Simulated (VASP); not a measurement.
A run of VASP 6.6.1:

Contents of INCAR:

```
PREC = Accurate
ENCUT = 520
EDIFF = 1E-8
ISMEAR = -1
SIGMA = 0.15
LREAL = False
LASPH = True
NELM = 60
ALGO = Fast
ISIF = 2
LWAVE = False
LCHARG = False
GGA = PE
IVDW = 12
LEFG = True
NBANDS = 22
```

The input KPOINTS:

```
regular mesh
0
Gamma
  12 12 12
```

POSCAR

```
Bi
1.0
    2.2667329768      1.3086988943      3.8753966834
   -2.2667329768      1.3086988943      3.8753966834
    0.0000000000     -2.6173977887      3.8753966834
Bi
2
Direct
    0.2378782825      0.2378782825      0.2378782825
    0.7621217175      0.7621217175      0.7621217175
```

Potentials or basis: VASP PAW PBE potentials, release 64 (Bi_d).

The run is started by

```sh
$ cat potpaw_PBE.64/Bi_d/POTCAR > POTCAR
$ mpirun -np 1 vasp_std > vasp.out
```

Hardware: 1 thread of Intel(R) Xeon(R) Platinum 8259CL CPU @ 2.50GHz (Skylake/Cascade Lake) (shared host).

Problem. Estimate the wall time of this run.

Solution. It took 4.3 min on 1 thread of Intel(R) Xeon(R) Platinum 8259CL CPU @ 2.50GHz (Skylake/Cascade Lake), with other jobs on the host, peak memory 0.37 GiB. Counts: scf iterations 15, k points 189.
